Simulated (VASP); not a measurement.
# SnTeSe in VASP: further runs

Aim: see how the results for SnTeSe move with the level of theory and the settings. Levels: PBE, r2SCAN. Tasks: single point.

Everything below comes from runs of VASP 6.6.1. Logs are shortened: lines on timing, memory, paths and dates and some standing lists are left out, and cuts for length are marked.

## Step 1: The cell of the first run

The cell holds a slab with vacuum, 3 atoms: a = 3.992 Å, b = 3.992 Å, c = 30.337 Å, α = 90.00°, β = 90.00°, γ = 120.00°.

## Step 2: Single point, PBE

INCAR

```
SYSTEM = SnTeSe
PREC = Accurate
ENCUT = 520
EDIFF = 1E-7
ISMEAR = -1
SIGMA = 0.02
LREAL = .FALSE.
LASPH = .TRUE.
NELM = 80
ALGO = Normal
ISIF = 2
LWAVE = .FALSE.
LCHARG = .TRUE.
LDIPOL = .TRUE.
IDIPOL = 3
DIPOL = 0.5 0.5 0.297
GGA = PE
LELF = .TRUE.
LVHAR = .TRUE.
LVACPOTAV = .TRUE.
NBANDS = 20
```

KPOINTS

```
regular mesh
0
G
  12 12 1
  0 0 0
```

POSCAR

```
SnTeSe
1.0
    3.9915429377      0.0000000000      0.0000000000
   -1.9957714689      3.4567775843      0.0000000000
    0.0000000000      0.0000000000     30.3372957568
Sn Se Te
1 1 1
Direct
    0.0000000000      0.0000000000      0.2992540724
    0.3333333333      0.6666666667      0.3499058186
    0.6666666667      0.3333333333      0.2408337398
```

Potentials or basis: VASP PAW PBE potentials, release 64 (Sn_d, Se, Te).

On the command line:

```
cat potpaw_PBE.64/Sn_d/POTCAR potpaw_PBE.64/Se/POTCAR potpaw_PBE.64/Te/POTCAR > POTCAR
mpirun -np 1 vasp_std > vasp.out
```

OUTCAR:

```text
SYSTEM = SnTeSe
   PREC = Accurate
   ENCUT = 520
   EDIFF = 1E-7
   ISMEAR = -1
   LREAL = .FALSE.
   LASPH = .TRUE.
   NELM = 80
   ISIF = 2
   GGA = PE

 ion  position               nearest neighbor table
   1  0.000  0.000  0.299-   2 2.77   2 2.77   2 2.77   3 2.91   3 2.91   3 2.91
   2  0.333  0.667  0.350-   1 2.77   1 2.77   1 2.77
   3  0.667  0.333  0.241-   1 2.91   1 2.91   1 2.91

  LATTYP: Found a hexagonal cell.
 ALAT       =     3.9915429377
 C/A-ratio  =     7.6003931889

  Lattice vectors:

 A1 = (   3.9915429377,   0.0000000000,   0.0000000000)
 A2 = (  -1.9957714689,   3.4567775843,   0.0000000000)
 A3 = (   0.0000000000,   0.0000000000,  30.3372957568)

Analysis of symmetry for initial positions (statically):
=====================================================================
 Subroutine PRICEL returns:
 Original cell was already a primitive cell.

 Routine SETGRP: Setting up the symmetry group for a
 hexagonal supercell.

 Subroutine GETGRP returns: Found  6 space group operations
 (whereof  6 operations were pure point group operations)
 out of a pool of 24 trial point group operations.

The static configuration has the point symmetry C_3v.

Analysis of symmetry for dynamics (positions and initial velocities):
=====================================================================
 Subroutine PRICEL returns:
 Original cell was already a primitive cell.

 Routine SETGRP: Setting up the symmetry group for a
 hexagonal supercell.

 Subroutine GETGRP returns: Found  6 space group operations
 (whereof  6 operations were pure point group operations)
 out of a pool of 24 trial point group operations.

The dynamic configuration has the point symmetry C_3v.

 Subroutine INISYM returns: Found  6 space group operations
 (whereof  6 operations are pure point group operations),
 and found     1 'primitive' translations

----------------------------------------------------------------------------------------

                                     Primitive cell

  volume of cell :     418.5902

  direct lattice vectors                    reciprocal lattice vectors
     3.991542938  0.000000000  0.000000000     0.250529686  0.144643382  0.000000000
    -1.995771469  3.456777584  0.000000000     0.000000000  0.289286764  0.000000000
     0.000000000  0.000000000 30.337295757     0.000000000  0.000000000  0.032962727

  length of vectors
     3.991542938  3.991542938 30.337295757     0.289286764  0.289286764  0.032962727

[... 79 lines left out ...]
   NSW    =      0    number of steps for IOM
   IBRION =     -1    ionic relax: 0-MD 1-quasi-New 2-CG
   NFREE  =      0    steps in history (QN), initial steepest desc. (CG)
   ISIF   =      2    stress and relaxation
   ISYM   =      2    0-nonsym 1-usesym 2-fastsym
   POTIM  = 0.5000    time-step for ionic-motion
   TEBEG  =    0.0;   TEEND  =   0.0 temperature during run
   PSTRESS=    0.0 pullay stress
   NELECT =      26.0000    total number of electrons
   NUPDOWN=      -1.0000    fix difference up-down
   EMIN   =  10.00;   EMAX   =-10.00  energy-range for DOS
   EFERMI =   0.00;   METHOD = LEGACY
   ISMEAR =    -1;   SIGMA  =   0.02  broadening in eV -4-tet -1-fermi 0-gaus
   EFERMI_NEDOS =   21; number of points for ismear=-14 and -15
   IALGO  =     38    algorithm
   IMIX   =      4    mixing-type and parameters
     AMIX     =   0.40;   BMIX     =  1.00
     AMIX_MAG =   1.60;   BMIX_MAG =  1.00
  volume/ion in A,a.u.               =     139.53       941.60
  Fermi-wavevector in a.u.,A,eV,Ry     =   0.648340  1.225185  5.719140  0.420345
  Thomas-Fermi vector in A             =   1.716941
   LORBIT       =      0    0 simple, 1 ext, 2 COOP (PROOUT), +10 PAW based schemes
   GGA     = PE    functional components
   LHFCALC =     F    Hartree Fock is set to
   AEXX    =    0.0000 exact exchange contribution
   IVDW    =     0    specifies the selected vdW correction
   LEPSILON=     F    determine dielectric tensor
   LRPA    =     F    only Hartree local field effects (RPA)
 non-spin polarized calculation
  energy-cutoff  :      520.00
  volume of cell :      418.59
 maximum number of plane-waves:     11375
 NGX is ok and might be reduce to    30
   NGX = 15   NGY = 15   NGZ =113

 number of electron      25.9999995 magnetization

 dipolmoment           0.000000      0.000000      0.030039 electrons x Angstroem

 Free energy of the ion-electron system (eV)
  ---------------------------------------------------
  ext. energy  EPLUGINS =         0.00000000
  ---------------------------------------------------
  free energy    TOTEN  =       -10.99423171 eV

  energy without entropy =      -10.99244310  energy(sigma->0) =      -10.99333741

 E-fermi :  -3.1148     XC(G=0):  -2.3148

 val. band max:       -3.1389490542   @ k =   0.0833  -0.0000   0.0000
 cond. band min:      -3.1123791807   @ k =   0.0000   0.0000   0.0000
 fundamental gap:      0.0265698735
 Fermi energy:        -3.1148331342

 k-point     1 :       0.0000    0.0000    0.0000
  band No.  band energies     occupation
      1     -24.7332      2.00000
      2     -24.7332      2.00000
      3     -24.7033      2.00000
      4     -24.6982      2.00000
      5     -24.6982      2.00000
      6     -16.5190      2.00000
[... 426 lines left out ...]
     19       4.4199      0.00000
     20       4.6997      0.00000

------------------------ aborting loop because EDIFF is reached ----------------------------------------

 vacuum level on the upper side and lower side of the slab       (xc-potential included)         0.028        -0.241

  FORCE on cell =-STRESS in cart. coord.  units (eV):
  Direction    XX          YY          ZZ          XY          YZ          ZX
  --------------------------------------------------------------------------------------
  -------------------------------------------------------------------------------------
  Total        0.6143218      0.6143218      1.1111419     -0.0000000      0.0000000      0.0000000
  in kB        2.3513508      2.3513508      4.2529571     -0.0000000      0.0000000      0.0000000
  external PRESSURE =       2.9852196 kB  Pullay stress =       0.0000000 kB

 VOLUME and BASIS-vectors are now :
 -----------------------------------------------------------------------------
  energy-cutoff  :      520.00
  volume of cell :      418.59
      direct lattice vectors                 reciprocal lattice vectors
     3.991542938  0.000000000  0.000000000     0.250529686  0.144643382  0.000000000
    -1.995771469  3.456777584  0.000000000     0.000000000  0.289286764  0.000000000
     0.000000000  0.000000000 30.337295757     0.000000000  0.000000000  0.032962727

 POSITION                                       TOTAL-FORCE (eV/Angst)
 -----------------------------------------------------------------------------------
      0.00000      0.00000      9.07856        -0.000000     -0.000000      0.126822
     -0.00000      2.30452     10.61520         0.000000     -0.000000      0.271631
      1.99577      1.15226      7.30624         0.000000      0.000000     -0.398453
 -----------------------------------------------------------------------------------
    total drift:                                0.000000     -0.000000     -0.000113

  FREE ENERGIE OF THE ION-ELECTRON SYSTEM (eV)
  ---------------------------------------------------
  free  energy   TOTEN  =       -10.9942317107 eV

  energy  without entropy=      -10.9924431047  energy(sigma->0) =      -10.99333741

 vacuum level on the upper side and lower side of the slab         2.391         1.997
```

stdout:

```text
POSCAR found type information on POSCAR SnSeTe
 POSCAR found :  3 types and       3 ions
 scaLAPACK will be used
 LDA part: xc-table for (Slater+PW92), standard interpolation
 POSCAR, INCAR and KPOINTS ok, starting setup
 FFT: planning ... GRIDC
 FFT: planning ... GRID_SOFT
 FFT: planning ... GRID
 WAVECAR not read
 entering main loop
```

It took 7.2 min on 1 thread of Intel Xeon Platinum 8488C (Sapphire Rapids), shared host; peak memory 0.63 GiB.

Results:

- Free energy: -10.9942 eV
- Largest force: 0.398 eV/Å
- Band gap on the k mesh: zero (bands 13 and 14 overlap by 0.03 eV)
- Work function of the upper face: 5.51 eV
- Work function of the lower face: 5.11 eV

Forces in eV/Å, atoms in the order of the input:
```
Sn   0.000  0.000  0.127
Se   0.000  0.000  0.272
Te   0.000  0.000 -0.398
```

Caveat: spin-orbit coupling is left out, which moves the levels of the heavy elements.

## Step 3: Single point, r2SCAN

POSCAR is that of step 2.

INCAR.step1

```
ALGO = Normal ; DIPOL = 0.5 0.5 0.297
EDIFF = 1E-4 ; ENCUT = 520
GGA = PE ; IDIPOL = 3
ISMEAR = -1 ; LASPH = True
LCHARG = False ; LDIPOL = True
LREAL = False ; LWAVE = True
NBANDS = 20 ; NELM = 60
PREC = Accurate ; SIGMA = 0.02
```

INCAR.step2

```
ALGO = Normal ; DIPOL = 0.5 0.5 0.297
EDIFF = 1E-6 ; ENCUT = 520
IDIPOL = 3 ; ISIF = 2
ISMEAR = -1 ; ISTART = 1
LASPH = True ; LCHARG = True
LDIPOL = True ; LELF = True
LMIXTAU = True ; LREAL = False
LVACPOTAV = True ; LVHAR = True
LWAVE = False ; METAGGA = R2SCAN
NBANDS = 20 ; NELM = 60
PREC = Accurate ; SIGMA = 0.02
```

KPOINTS

```
k-points
0
Gamma
  12 12 1
```

Potentials or basis: VASP PAW PBE potentials, release 64 (Sn_d, Se, Te).

On the command line:

```
cat potpaw_PBE.64/Sn_d/POTCAR potpaw_PBE.64/Se/POTCAR potpaw_PBE.64/Te/POTCAR > POTCAR
cp INCAR.step1 INCAR
mpirun -np 1 vasp_std > vasp.out
cp INCAR.step2 INCAR
mpirun -np 1 vasp_std > vasp.out
```

OUTCAR:

```text
EDIFF = 1E-6
   ENCUT = 520
   ISIF = 2
   ISMEAR = -1
   ISTART = 1
   LASPH = True
   LREAL = False
   METAGGA = R2SCAN
   NELM = 60
   PREC = Accurate

 ion  position               nearest neighbor table
   1  0.000  0.000  0.299-   2 2.77   2 2.77   2 2.77   3 2.91   3 2.91   3 2.91
   2  0.333  0.667  0.350-   1 2.77   1 2.77   1 2.77
   3  0.667  0.333  0.241-   1 2.91   1 2.91   1 2.91

  LATTYP: Found a hexagonal cell.
 ALAT       =     3.9915429377
 C/A-ratio  =     7.6003931889

  Lattice vectors:

 A1 = (   3.9915429377,   0.0000000000,   0.0000000000)
 A2 = (  -1.9957714689,   3.4567775843,   0.0000000000)
 A3 = (   0.0000000000,   0.0000000000,  30.3372957568)

Analysis of symmetry for initial positions (statically):
=====================================================================
 Subroutine PRICEL returns:
 Original cell was already a primitive cell.

 Routine SETGRP: Setting up the symmetry group for a
 hexagonal supercell.

 Subroutine GETGRP returns: Found  6 space group operations
 (whereof  6 operations were pure point group operations)
 out of a pool of 24 trial point group operations.

The static configuration has the point symmetry C_3v.

Analysis of symmetry for dynamics (positions and initial velocities):
=====================================================================
 Subroutine PRICEL returns:
 Original cell was already a primitive cell.

 Routine SETGRP: Setting up the symmetry group for a
 hexagonal supercell.

 Subroutine GETGRP returns: Found  6 space group operations
 (whereof  6 operations were pure point group operations)
 out of a pool of 24 trial point group operations.

The dynamic configuration has the point symmetry C_3v.

 Subroutine INISYM returns: Found  6 space group operations
 (whereof  6 operations are pure point group operations),
 and found     1 'primitive' translations

[... 111 lines left out ...]
  volume/ion in A,a.u.               =     139.53       941.60
  Fermi-wavevector in a.u.,A,eV,Ry     =   0.648340  1.225185  5.719140  0.420345
  Thomas-Fermi vector in A             =   1.716941
   LORBIT       =      0    0 simple, 1 ext, 2 COOP (PROOUT), +10 PAW based schemes
   METAGGA = R2SCAN    functional components
   LHFCALC =     F    Hartree Fock is set to
   AEXX    =    0.0000 exact exchange contribution
   IVDW    =     0    specifies the selected vdW correction
   LEPSILON=     F    determine dielectric tensor
   LRPA    =     F    only Hartree local field effects (RPA)
 non-spin polarized calculation
  energy-cutoff  :      520.00
  volume of cell :      418.59
 maximum number of plane-waves:     11375
 NGX is ok and might be reduce to    30
   NGX = 15   NGY = 15   NGZ =113

 number of electron      25.9999995 magnetization

 dipolmoment           0.000000      0.000000      0.031342 electrons x Angstroem

 Free energy of the ion-electron system (eV)
  ---------------------------------------------------
  ext. energy  EPLUGINS =         0.00000000
  ---------------------------------------------------
  free energy    TOTEN  =       -65.12373323 eV

  energy without entropy =      -65.12354455  energy(sigma->0) =      -65.12363889

 E-fermi :  -3.2643     XC(G=0):  -2.3060

 val. band max:       -3.3421884843   @ k =   0.0000   0.0000   0.0000
 cond. band min:      -3.1882945269   @ k =   0.5000   0.0000   0.0000
 fundamental gap:      0.1538939574
 Fermi energy:        -3.2643351897

 k-point     1 :       0.0000    0.0000    0.0000
  band No.  band energies     occupation
      1     -25.6776      2.00000
      2     -25.6775      2.00000
      3     -25.6322      2.00000
      4     -25.6295      2.00000
      5     -25.6295      2.00000
      6     -17.2901      2.00000
[... 426 lines left out ...]
     19       4.7456      0.00000
     20       5.1371      0.00000

------------------------ aborting loop because EDIFF is reached ----------------------------------------

 vacuum level on the upper side and lower side of the slab       (xc-potential included)         0.121        -0.163

  FORCE on cell =-STRESS in cart. coord.  units (eV):
  Direction    XX          YY          ZZ          XY          YZ          ZX
  --------------------------------------------------------------------------------------
  -------------------------------------------------------------------------------------
  Total       -0.0442013     -0.0442013      0.0646386      0.0000000      0.0000000     -0.0000000
  in kB       -0.1691831     -0.1691831      0.2474080      0.0000000      0.0000000     -0.0000000
  external PRESSURE =      -0.0303194 kB  Pullay stress =       0.0000000 kB

 VOLUME and BASIS-vectors are now :
 -----------------------------------------------------------------------------
  energy-cutoff  :      520.00
  volume of cell :      418.59
      direct lattice vectors                 reciprocal lattice vectors
     3.991542938  0.000000000  0.000000000     0.250529686  0.144643382  0.000000000
    -1.995771469  3.456777584  0.000000000     0.000000000  0.289286764  0.000000000
     0.000000000  0.000000000 30.337295757     0.000000000  0.000000000  0.032962727

 POSITION                                       TOTAL-FORCE (eV/Angst)
 -----------------------------------------------------------------------------------
      0.00000      0.00000      9.07856         0.000000     -0.000000      0.018239
     -0.00000      2.30452     10.61520        -0.000000     -0.000000      0.016379
      1.99577      1.15226      7.30624        -0.000000      0.000000     -0.034618
 -----------------------------------------------------------------------------------
    total drift:                                0.000000     -0.000000      0.002821

  FREE ENERGIE OF THE ION-ELECTRON SYSTEM (eV)
  ---------------------------------------------------
  free  energy   TOTEN  =       -65.1237332296 eV

  energy  without entropy=      -65.1235445490  energy(sigma->0) =      -65.12363889

 vacuum level on the upper side and lower side of the slab         2.404         1.993
```

OSZICAR.step1:

```text
N       E                     dE             d eps       ncg     rms          rms(c)
DAV:   1     0.165458246381E+03    0.16546E+03   -0.99709E+03   904   0.940E+02
DAV:   2     0.716226864115E+01   -0.15830E+03   -0.15406E+03  1016   0.202E+02
DAV:   3    -0.106370278341E+02   -0.17799E+02   -0.17690E+02  1016   0.788E+01
DAV:   4    -0.111854121651E+02   -0.54838E+00   -0.54728E+00  1044   0.162E+01
DAV:   5    -0.111963027020E+02   -0.10891E-01   -0.10890E-01  1164   0.222E+00    0.602E+00
DAV:   6    -0.110073392798E+02    0.18896E+00   -0.59272E-01  1036   0.612E+00    0.369E+00
DAV:   7    -0.110054247049E+02    0.19146E-02   -0.34821E-01   840   0.339E+00    0.884E-01
DAV:   8    -0.109952127676E+02    0.10212E-01   -0.10607E-01   924   0.165E+00    0.349E-01
DAV:   9    -0.109939958890E+02    0.12169E-02   -0.66525E-03   956   0.630E-01    0.224E-01
DAV:  10    -0.109940344703E+02   -0.38581E-04   -0.24877E-03   908   0.219E-01    0.734E-02
DAV:  11    -0.109940121229E+02    0.22347E-04   -0.69362E-04   972   0.129E-01
   1 F= -.10994012E+02 E0= -.10993116E+02  d E =-.179292E-02
```

Run time: 22 min. Hardware: 1 thread of Intel Xeon Platinum 8488C (Sapphire Rapids), shared host; peak memory 0.67 GiB.

Results:

```yaml
Free_energy: -65.1237 eV
Largest_force: 0.035 eV/Å
Band_gap_on_the_k_mesh: 0.15 eV (least direct gap 0.77 eV)
Ionisation_potential_of_the_upper_face: 5.75 eV
```

Forces on the atoms (eV/Å):
```
Sn   0.000  0.000  0.018
Se   0.000  0.000  0.016
Te   0.000  0.000 -0.035
```

Levels at points of the mesh, in eV from the valence-band top:
```tsv
k point	band 10	band 11	band 12	band 13	band 14	band 15	band 16	band 17
(0.00, 0.00, 0.00)	-1.29	-1.29	0.00	0.00	1.04	3.16	3.89	3.89
(0.50, 0.00, 0.00)	-2.76	-2.71	-1.13	-0.62	0.15	3.77	4.83	5.16
```

Caveat: semilocal functionals underestimate gaps, and a narrow one can read as zero; the PAW data sets were made with another functional, which shifts forces and pressure a little; spin-orbit coupling is left out, which moves the levels of the heavy elements.

The gap in the log of VASP goes by the Fermi energy; the results here count the filled bands.